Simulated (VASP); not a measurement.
# Pd in VASP: notebook, part 2 of 2

VASP 6.6.1.

### 3 Single point, PBE

Contents of INCAR:

```
ALGO = Normal
DIPOL = 0.5 0.5 0.500
EDIFF = 1E-6
ENCUT = 520
GGA = PE
IDIPOL = 3
ISIF = 2
ISMEAR = -1
LASPH = T
LCHARG = T
LDIPOL = T
LELF = T
LREAL = F
LVACPOTAV = T
LVHAR = T
LWAVE = F
NBANDS = 28
NELM = 60
PREC = Accurate
SIGMA = 0.08
```

Contents of KPOINTS:

```
k-points
0
Gamma
  17 17 1
```

Contents of POSCAR:

```
Pd
1.0
    2.7896894626      0.0000000000      0.0000000000
   -1.3948447313      2.4159419433      0.0000000000
    0.0000000000      0.0000000000     22.8333000000
Pd
4
Direct
    0.0000000000      0.0000000000      0.3506261975
    0.3333333333      0.6666666667      0.4505346449
    0.6666666667      0.3333333333      0.5494653539
    0.0000000000      0.0000000000      0.6493738031
```

Potentials or basis: VASP PAW PBE potentials, release 64 (Pd).

Started as:

```bash
$ cat potpaw_PBE.64/Pd/POTCAR > POTCAR
$ mpirun -np 1 vasp_std > vasp.out
```

OUTCAR:

```text
EDIFF = 1E-6
   ENCUT = 520
   GGA = PE
   ISIF = 2
   ISMEAR = -1
   LASPH = T
   LREAL = F
   NELM = 60
   PREC = Accurate

 ion  position               nearest neighbor table
   1  0.000  0.000  0.351-   2 2.79   2 2.79   2 2.79
   2  0.333  0.667  0.451-   3 2.77   3 2.77   3 2.77   1 2.79   1 2.79   1 2.79
   3  0.667  0.333  0.549-   2 2.77   2 2.77   2 2.77   4 2.79   4 2.79   4 2.79
   4  0.000  0.000  0.649-   3 2.79   3 2.79   3 2.79

  LATTYP: Found a hexagonal cell.
 ALAT       =     2.7896894626
 C/A-ratio  =     8.1848895033

  Lattice vectors:

 A1 = (   2.7896894626,   0.0000000000,   0.0000000000)
 A2 = (  -1.3948447313,   2.4159419433,   0.0000000000)
 A3 = (   0.0000000000,   0.0000000000,  22.8333000000)

Analysis of symmetry for initial positions (statically):
=====================================================================
 Subroutine PRICEL returns:
 Original cell was already a primitive cell.

 Routine SETGRP: Setting up the symmetry group for a
 hexagonal supercell.

 Subroutine GETGRP returns: Found 12 space group operations
 (whereof 12 operations were pure point group operations)
 out of a pool of 24 trial point group operations.

The static configuration has the point symmetry D_3d.

Analysis of symmetry for dynamics (positions and initial velocities):
=====================================================================
 Subroutine PRICEL returns:
 Original cell was already a primitive cell.

 Routine SETGRP: Setting up the symmetry group for a
 hexagonal supercell.

 Subroutine GETGRP returns: Found 12 space group operations
 (whereof 12 operations were pure point group operations)
[... 118 lines left out ...]
   NUPDOWN=      -1.0000    fix difference up-down
   EMIN   =  10.00;   EMAX   =-10.00  energy-range for DOS
   EFERMI =   0.00;   METHOD = LEGACY
   ISMEAR =    -1;   SIGMA  =   0.08  broadening in eV -4-tet -1-fermi 0-gaus
   EFERMI_NEDOS =   21; number of points for ismear=-14 and -15
   IALGO  =     38    algorithm
   IMIX   =      4    mixing-type and parameters
     AMIX     =   0.40;   BMIX     =  1.00
     AMIX_MAG =   1.60;   BMIX_MAG =  1.00
  volume/ion in A,a.u.               =      38.47       259.63
  Fermi-wavevector in a.u.,A,eV,Ry     =   1.044779  1.974346 14.851622  1.091563
  Thomas-Fermi vector in A             =   2.179546
   LORBIT       =      0    0 simple, 1 ext, 2 COOP (PROOUT), +10 PAW based schemes
   GGA     = PE    functional components
   LHFCALC =     F    Hartree Fock is set to
   AEXX    =    0.0000 exact exchange contribution
   IVDW    =     0    specifies the selected vdW correction
   LEPSILON=     F    determine dielectric tensor
   LRPA    =     F    only Hartree local field effects (RPA)
 non-spin polarized calculation
  energy-cutoff  :      520.00
  volume of cell :      153.89
 maximum number of plane-waves:      4173
 NGX is ok and might be reduce to    24

 dipolmoment           0.000000      0.000000     -0.000000 electrons x Angstroem

 number of electron      40.0000007 magnetization

 dipolmoment           0.000000      0.000000      0.000000 electrons x Angstroem

 Free energy of the ion-electron system (eV)
  ---------------------------------------------------
  ext. energy  EPLUGINS =         0.00000000
  ---------------------------------------------------
  free energy    TOTEN  =       -19.84259638 eV

  energy without entropy =      -19.64817282  energy(sigma->0) =      -19.74538460

 E-fermi :   0.5105     XC(G=0):  -5.8946

 val. band max:        0.5100899174   @ k =   0.3529   0.2353   0.0000
 cond. band min:       0.5139375295   @ k =   0.2941   0.1176   0.0000
 fundamental gap:      0.0038476122
 Fermi energy:         0.5105224163

 k-point     1 :       0.0000    0.0000    0.0000
  band No.  band energies     occupation
      1      -5.8802      2.00000
      2      -4.8215      2.00000
      3      -4.3004      2.00000
      4      -4.1452      2.00000
      5      -2.1514      2.00000
      6      -2.0997      2.00000
[... 733 lines left out ...]
     27       8.1295      0.00000
     28       9.3823      0.00000

 [... further k-points ...]
[... 5 lines left out ...]
  --------------------------------------------------------------------------------------
  -------------------------------------------------------------------------------------
  Total       -2.0744706     -2.0744706     -0.1169128      0.0000000     -0.0000000     -0.0000000
  in kB      -21.5976661    -21.5976661     -1.2171991      0.0000000     -0.0000000     -0.0000000
  external PRESSURE =     -14.8041771 kB  Pullay stress =       0.0000000 kB

 VOLUME and BASIS-vectors are now :
 -----------------------------------------------------------------------------
  energy-cutoff  :      520.00
  volume of cell :      153.89
      direct lattice vectors                 reciprocal lattice vectors
     2.789689463  0.000000000  0.000000000     0.358462837  0.206958616  0.000000000
    -1.394844731  2.415941943  0.000000000     0.000000000  0.413917231  0.000000000
     0.000000000  0.000000000 22.833300000     0.000000000  0.000000000  0.043795684

 POSITION                                       TOTAL-FORCE (eV/Angst)
 -----------------------------------------------------------------------------------
      0.00000      0.00000      8.00595        -0.000000      0.000000      0.013011
     -0.00000      1.61063     10.28719        -0.000000     -0.000000     -0.001883
      1.39484      0.80531     12.54611         0.000000      0.000000      0.001883
      0.00000      0.00000     14.82735        -0.000000      0.000000     -0.013011
 -----------------------------------------------------------------------------------
    total drift:                                0.000000     -0.000000      0.000013

  FREE ENERGIE OF THE ION-ELECTRON SYSTEM (eV)
  ---------------------------------------------------
  free  energy   TOTEN  =       -19.8425963776 eV

  energy  without entropy=      -19.6481728209  energy(sigma->0) =      -19.74538460

 vacuum level on the upper side and lower side of the slab         5.736         5.736
```

OSZICAR:

```text
N       E                     dE             d eps       ncg     rms          rms(c)
DAV:   1     0.248504807878E+03    0.24850E+03   -0.18471E+04  1848   0.124E+03
DAV:   2    -0.121570275757E+02   -0.26066E+03   -0.24785E+03  2164   0.269E+02
DAV:   3    -0.206596910103E+02   -0.85027E+01   -0.81781E+01  2076   0.495E+01
[... 15 lines left out ...]
DAV:  19    -0.198425644289E+02   -0.23490E-04   -0.66324E-07  1412   0.287E-03    0.732E-04
DAV:  20    -0.198425853268E+02   -0.20898E-04   -0.95342E-07  1424   0.288E-03    0.113E-03
DAV:  21    -0.198425925277E+02   -0.72009E-05   -0.24084E-07  1404   0.153E-03    0.633E-04
DAV:  22    -0.198425959184E+02   -0.33908E-05   -0.20481E-07  1360   0.154E-03    0.339E-04
DAV:  23    -0.198425963776E+02   -0.45912E-06   -0.23481E-08  1352   0.636E-04
   1 F= -.19842596E+02 E0= -.19745385E+02  d E =-.194424E+00
```

It took 3.9 min on 1 thread of Intel Xeon 8481C, shared host; peak memory 0.36 GiB.

Results:

- Free energy: -19.8426 eV
- Largest force: 0.013 eV/Å
- Band gap on the k mesh: zero (bands 20 and 21 overlap by 0.85 eV)

Forces in eV/Å, atoms in the order of the input:
```
Pd   0.000  0.000  0.013
Pd   0.000  0.000 -0.002
Pd   0.000  0.000  0.002
Pd   0.000  0.000 -0.013
```

Levels at points of the mesh, in eV from the Fermi level:
| k point | band 16 | band 17 | band 18 | band 19 | band 20 | band 21 | band 22 | band 23 | band 24 | band 25 |
| --- | --- | --- | --- | --- | --- | --- | --- | --- | --- | --- |
| (0.00, 0.00, 0.00) | -1.15 | -1.15 | -0.90 | -0.90 | -0.41 | -0.41 | -0.08 | -0.08 | 0.50 | 1.50 |

### 4 Single point, PBE

Contents of INCAR:

```
SYSTEM = Pd
  PREC = Accurate
  ENCUT = 520
  EDIFF = 1E-6
  ISMEAR = -1
  SIGMA = 0.08
  LREAL = .FALSE.
  LASPH = .TRUE.
  NELM = 60
  ALGO = Normal
  ISIF = 2
  LWAVE = .FALSE.
  LCHARG = .TRUE.
  LDIPOL = .TRUE.
  IDIPOL = 3
  DIPOL = 0.5 0.5 0.500
  GGA = PE
  LELF = .TRUE.
  LVHAR = .TRUE.
  LVACPOTAV = .TRUE.
  NBANDS = 28
```

Contents of KPOINTS:

```
regular mesh
0
G
  17 17 1
  0 0 0
```

POSCAR is that of step 3.

Potentials or basis: VASP PAW PBE potentials, release 64 (Pd).

Started as:

```bash
$ cat potpaw_PBE.64/Pd/POTCAR > POTCAR
$ mpirun -np 1 vasp_std > vasp.out
```

OUTCAR:

```text
SYSTEM = Pd
   PREC = Accurate
   ENCUT = 520
   EDIFF = 1E-6
   ISMEAR = -1
   LREAL = .FALSE.
   LASPH = .TRUE.
   NELM = 60
   ISIF = 2
   GGA = PE

 ion  position               nearest neighbor table
   1  0.000  0.000  0.351-   2 2.79   2 2.79   2 2.79
   2  0.333  0.667  0.451-   3 2.77   3 2.77   3 2.77   1 2.79   1 2.79   1 2.79
   3  0.667  0.333  0.549-   2 2.77   2 2.77   2 2.77   4 2.79   4 2.79   4 2.79
   4  0.000  0.000  0.649-   3 2.79   3 2.79   3 2.79

  LATTYP: Found a hexagonal cell.
 ALAT       =     2.7896894626
 C/A-ratio  =     8.1848895033

  Lattice vectors:

 A1 = (   2.7896894626,   0.0000000000,   0.0000000000)
 A2 = (  -1.3948447313,   2.4159419433,   0.0000000000)
 A3 = (   0.0000000000,   0.0000000000,  22.8333000000)

Analysis of symmetry for initial positions (statically):
=====================================================================
 Subroutine PRICEL returns:
 Original cell was already a primitive cell.

 Routine SETGRP: Setting up the symmetry group for a
 hexagonal supercell.

 Subroutine GETGRP returns: Found 12 space group operations
 (whereof 12 operations were pure point group operations)
 out of a pool of 24 trial point group operations.

The static configuration has the point symmetry D_3d.

Analysis of symmetry for dynamics (positions and initial velocities):
=====================================================================
 Subroutine PRICEL returns:
 Original cell was already a primitive cell.

 Routine SETGRP: Setting up the symmetry group for a
 hexagonal supercell.

 Subroutine GETGRP returns: Found 12 space group operations
 (whereof 12 operations were pure point group operations)
 out of a pool of 24 trial point group operations.

The dynamic configuration has the point symmetry D_3d.

[... 117 lines left out ...]
   ISMEAR =    -1;   SIGMA  =   0.08  broadening in eV -4-tet -1-fermi 0-gaus
   EFERMI_NEDOS =   21; number of points for ismear=-14 and -15
   IALGO  =     38    algorithm
   IMIX   =      4    mixing-type and parameters
     AMIX     =   0.40;   BMIX     =  1.00
     AMIX_MAG =   1.60;   BMIX_MAG =  1.00
  volume/ion in A,a.u.               =      38.47       259.63
  Fermi-wavevector in a.u.,A,eV,Ry     =   1.044779  1.974346 14.851622  1.091563
  Thomas-Fermi vector in A             =   2.179546
   LORBIT       =      0    0 simple, 1 ext, 2 COOP (PROOUT), +10 PAW based schemes
   GGA     = PE    functional components
   LHFCALC =     F    Hartree Fock is set to
   AEXX    =    0.0000 exact exchange contribution
   IVDW    =     0    specifies the selected vdW correction
   LEPSILON=     F    determine dielectric tensor
   LRPA    =     F    only Hartree local field effects (RPA)
 non-spin polarized calculation
  energy-cutoff  :      520.00
  volume of cell :      153.89
 maximum number of plane-waves:      4173
 NGX is ok and might be reduce to    24

 dipolmoment           0.000000      0.000000     -0.000000 electrons x Angstroem

 number of electron      40.0000007 magnetization

 dipolmoment           0.000000      0.000000      0.000000 electrons x Angstroem

 Free energy of the ion-electron system (eV)
  ---------------------------------------------------
  ext. energy  EPLUGINS =         0.00000000
  ---------------------------------------------------
  free energy    TOTEN  =       -19.84259638 eV

  energy without entropy =      -19.64817282  energy(sigma->0) =      -19.74538460

 E-fermi :   0.5105     XC(G=0):  -5.8946

 val. band max:        0.5100899174   @ k =   0.3529   0.2353   0.0000
 cond. band min:       0.5139375295   @ k =   0.2941   0.1176   0.0000
 fundamental gap:      0.0038476122
 Fermi energy:         0.5105224163

 k-point     1 :       0.0000    0.0000    0.0000
  band No.  band energies     occupation
      1      -5.8802      2.00000
      2      -4.8215      2.00000
      3      -4.3004      2.00000
      4      -4.1452      2.00000
      5      -2.1514      2.00000
      6      -2.0997      2.00000
[... 733 lines left out ...]
     27       8.1295      0.00000
     28       9.3823      0.00000

 [... further k-points ...]
[... 5 lines left out ...]
  --------------------------------------------------------------------------------------
  -------------------------------------------------------------------------------------
  Total       -2.0744706     -2.0744706     -0.1169128      0.0000000     -0.0000000     -0.0000000
  in kB      -21.5976661    -21.5976661     -1.2171991      0.0000000     -0.0000000     -0.0000000
  external PRESSURE =     -14.8041771 kB  Pullay stress =       0.0000000 kB

 VOLUME and BASIS-vectors are now :
 -----------------------------------------------------------------------------
  energy-cutoff  :      520.00
  volume of cell :      153.89
      direct lattice vectors                 reciprocal lattice vectors
     2.789689463  0.000000000  0.000000000     0.358462837  0.206958616  0.000000000
    -1.394844731  2.415941943  0.000000000     0.000000000  0.413917231  0.000000000
     0.000000000  0.000000000 22.833300000     0.000000000  0.000000000  0.043795684

 POSITION                                       TOTAL-FORCE (eV/Angst)
 -----------------------------------------------------------------------------------
      0.00000      0.00000      8.00595        -0.000000      0.000000      0.013011
     -0.00000      1.61063     10.28719        -0.000000     -0.000000     -0.001883
      1.39484      0.80531     12.54611         0.000000      0.000000      0.001883
      0.00000      0.00000     14.82735        -0.000000      0.000000     -0.013011
 -----------------------------------------------------------------------------------
    total drift:                                0.000000     -0.000000      0.000013

  FREE ENERGIE OF THE ION-ELECTRON SYSTEM (eV)
  ---------------------------------------------------
  free  energy   TOTEN  =       -19.8425963776 eV

  energy  without entropy=      -19.6481728209  energy(sigma->0) =      -19.74538460

 vacuum level on the upper side and lower side of the slab         5.736         5.736
```

stdout:

```text
POSCAR found type information on POSCAR Pd
 POSCAR found :  1 types and       4 ions
 scaLAPACK will be used
 LDA part: xc-table for (Slater+PW92), standard interpolation
 POSCAR, INCAR and KPOINTS ok, starting setup
 FFT: planning ... GRIDC
 FFT: planning ... GRID_SOFT
 FFT: planning ... GRID
 WAVECAR not read
 entering main loop
 -----------------------------------------------------------------------------
|                                                                             |
|           W    W    AA    RRRRR   N    N  II  N    N   GGGG   !!!           |
|           W    W   A  A   R    R  NN   N  II  NN   N  G    G  !!!           |
|           W    W  A    A  R    R  N N  N  II  N N  N  G       !!!           |
|           W WW W  AAAAAA  RRRRR   N  N N  II  N  N N  G  GGG   !            |
|           WW  WW  A    A  R   R   N   NN  II  N   NN  G    G                |
|           W    W  A    A  R    R  N    N  II  N    N   GGGG   !!!           |
|                                                                             |
|     Did not find any points to average over, which means that no vacuum     |
|     field-free region was found. Please increase the size of  your cell     |
|     in the dimension of the dipole correction to obtain accurate            |
|     workfunction values.                                                    |
|                                                                             |
 -----------------------------------------------------------------------------
```

Wall time 3.8 min (1 thread of Intel Xeon 8481C, shared host); peak memory 0.36 GiB.

What came out:

```
Free energy            : -19.8426 eV
Largest force          : 0.013 eV/Å
Band gap on the k mesh : zero (bands 20 and 21 overlap by 0.85 eV)
```

Forces in eV/Å, atoms in the order of the input:
```
Pd   0.000  0.000  0.013
Pd   0.000  0.000 -0.002
Pd   0.000  0.000  0.002
Pd   0.000  0.000 -0.013
```

### 5 Relaxation of the atoms, PBE

Contents of INCAR:

```
  ALGO = Normal
  DIPOL = 0.5 0.5 0.500
  EDIFF = 1E-6
  EDIFFG = -0.01
  ENCUT = 520
  GGA = PE
  IBRION = 2
  IDIPOL = 3
  ISIF = 2
  ISMEAR = -1
  KPAR = 2
  LASPH = T
  LCHARG = F
  LDIPOL = T
  LREAL = F
  LWAVE = F
  NELM = 60
  NSW = 60
  PREC = Accurate
  SIGMA = 0.08
```

Contents of KPOINTS:

```
k-points
0
Gamma
  17 17 1
```

Contents of POSCAR:

```
Pd
1.0
    2.7896894626      0.0000000000      0.0000000000
   -1.3948447313      2.4159419433      0.0000000000
    0.0000000000      0.0000000000     22.8333000000
Pd
4
Direct
    0.0000000000      0.0000000000      0.3503651307
    0.3333333340      0.6666666660      0.4501217098
    0.6666666670      0.3333333330      0.5498782896
    0.0000000000      0.0000000000      0.6496348693
```

Started as:

```bash
$ cat potpaw_PBE.64/Pd/POTCAR > POTCAR
$ mpirun -np 2 vasp_std > vasp.out
```

It took 2.9 min on 2 MPI ranks of Intel Xeon 6975P-C (Granite Rapids), shared host; peak memory 0.36 GiB.

The run converged. Its results:

```
Free energy               : -19.8427 eV
Energy gained by relaxing : 0.3 meV/atom
Ionic steps               : 7
Band gap on the k mesh    : zero (bands 20 and 21 overlap by 0.85 eV)
```

Step by step:
```tsv
step	energy change (eV)	largest force (eV/Å)	pressure (GPa)
1	0.0000	0.0971	-1.57
2	-0.0006	0.0341	-1.57
3	-0.0007	0.0308	-1.57
4	-0.0008	0.0271	-1.55
5	-0.0010	0.0114	-1.47
6	-0.0009	0.0195	-1.33
7	-0.0010	0.0018	-1.43
```

Final structure:
```yaml
crystal:
  lattice:
    - [2.78969, 0.00000, 0.00000]
    - [-1.39484, 2.41594, 0.00000]
    - [0.00000, 0.00000, 22.83330]
  atoms:
    - { symbol: Pd, position: [0.00000, 0.00000, 0.35079] }
    - { symbol: Pd, position: [0.33333, 0.66667, 0.45059] }
    - { symbol: Pd, position: [0.66667, 0.33333, 0.54941] }
    - { symbol: Pd, position: [0.00000, 0.00000, 0.64921] }
```

Levels at points of the mesh, in eV from the Fermi level:
| k point | band 17 | band 18 | band 19 | band 20 | band 21 | band 22 | band 23 | band 24 |
| --- | --- | --- | --- | --- | --- | --- | --- | --- |
| (0.00, 0.00, 0.00) | -1.15 | -0.91 | -0.91 | -0.41 | -0.41 | -0.08 | -0.08 | 0.50 |

### 6 Overview

```csv
task,cell,gap on the mesh (eV),largest force (eV/Å)
single point,"as given, atomic positions A",none,0.10
single point,"as given, atomic positions B",none,0.01
relaxation of the atoms,"atoms relaxed, atomic positions A",none,-
```

Alike in all rows: level PBE; potentials or basis VASP PAW PBE potentials, release 64 (Pd); no spin polarisation; k mesh 17 × 17 × 1; cutoff (eV) 520; smearing fermi-dirac 0.08 eV.

Total energies depend on the potentials used, so only differences within one code and one set of settings carry meaning.
